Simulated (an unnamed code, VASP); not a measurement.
**Na: VASP beside the unnamed code**

Contents of POSCAR:

```
Na
1.0
   -2.0545938954      2.0545938954      2.0545938954
    2.0545938954     -2.0545938954      2.0545938954
    2.0545938954      2.0545938954     -2.0545938954
Na
1
Direct
    0.0000000000      0.0000000000      0.0000000000
```

The input INCAR.step1:

```
SYSTEM = Na
ALGO     = Normal         ! electronic algorithm
EDIFF    = 1E-4           ! SCF threshold, eV
ENCUT    = 520            ! plane-wave cutoff, eV
GGA      = PE             ! functional
ISMEAR   = -1             ! smearing method
LASPH    = .TRUE.         ! aspherical terms in the spheres
LCHARG   = .FALSE.        ! write CHGCAR
LREAL    = .FALSE.        ! projectors in reciprocal space
LWAVE    = .TRUE.         ! write WAVECAR
NBANDS   = 10             ! bands
NELM     = 60             ! most SCF steps
PREC     = Accurate       ! precision mode
SIGMA    = 0.1            ! smearing width, eV
```

INCAR.step2

```
SYSTEM = Na
ALGO     = Normal         ! electronic algorithm
EDIFF    = 1E-6           ! SCF threshold, eV
ENCUT    = 520            ! plane-wave cutoff, eV
ISIF     = 2              ! what is computed and relaxed
ISMEAR   = -1             ! smearing method
ISTART   = 1            
LASPH    = .TRUE.         ! aspherical terms in the spheres
LCHARG   = .FALSE.        ! write CHGCAR
LMIXTAU  = .TRUE.       
LREAL    = .FALSE.        ! projectors in reciprocal space
LWAVE    = .FALSE.        ! write WAVECAR
METAGGA  = R2SCAN         ! meta-GGA
NBANDS   = 10             ! bands
NELM     = 60             ! most SCF steps
PREC     = Accurate       ! precision mode
SIGMA    = 0.1            ! smearing width, eV
```

Contents of KPOINTS:

```
k-points
0
G
  17 17 17
  0 0 0
```

Input for the unnamed code:

```yaml
crystal:
  lattice:
    - [-2.0545938954, 2.0545938954, 2.0545938954]
    - [2.0545938954, -2.0545938954, 2.0545938954]
    - [2.0545938954, 2.0545938954, -2.0545938954]
  atoms:
    - { symbol: Na, position: [0.0, 0.0, 0.0] }
hamiltonian:
  xc: r2scan
  pseudopotentials:
    kind: paw
    paw:
      Na: "pseudopotentials/Na.paw"
basis:
  ecutwfc: 500
  fft_grid_basis: typed
kpoints:
  mp_grid: { grid: [17, 17, 17], shift: [0, 0, 0] }
magnetization:
  spin_polarized: false
scf:
  occupations: { method: fermi_dirac, width: 0.1 }
output:
  stress: true
```

Alike in both runs: task single point; functional r2SCAN; k mesh 17 × 17 × 17; occupations fermi-dirac, width 0.1 eV; no spin polarisation.

```csv
,VASP,unnamed code
version,VASP 6.6.1,unnamed code
potentials or method,"VASP PAW PBE potentials, release 64 (Na_pv)","plane waves (500 eV) with PAW, scalar-relativistic"
plane-wave cutoff (eV),520,500
valence electrons in the cell,7,9
```

|  | VASP | unnamed code | unnamed code less VASP |
| --- | --- | --- | --- |
| pressure (GPa) | 0.6 | 0.7 | +0.10 |

VASP's potentials were made for PBE, not for r2SCAN. VASP's potentials hold 7 valence electrons a cell and the unnamed code's 9, so a difference there can come from the potentials and not from the codes.
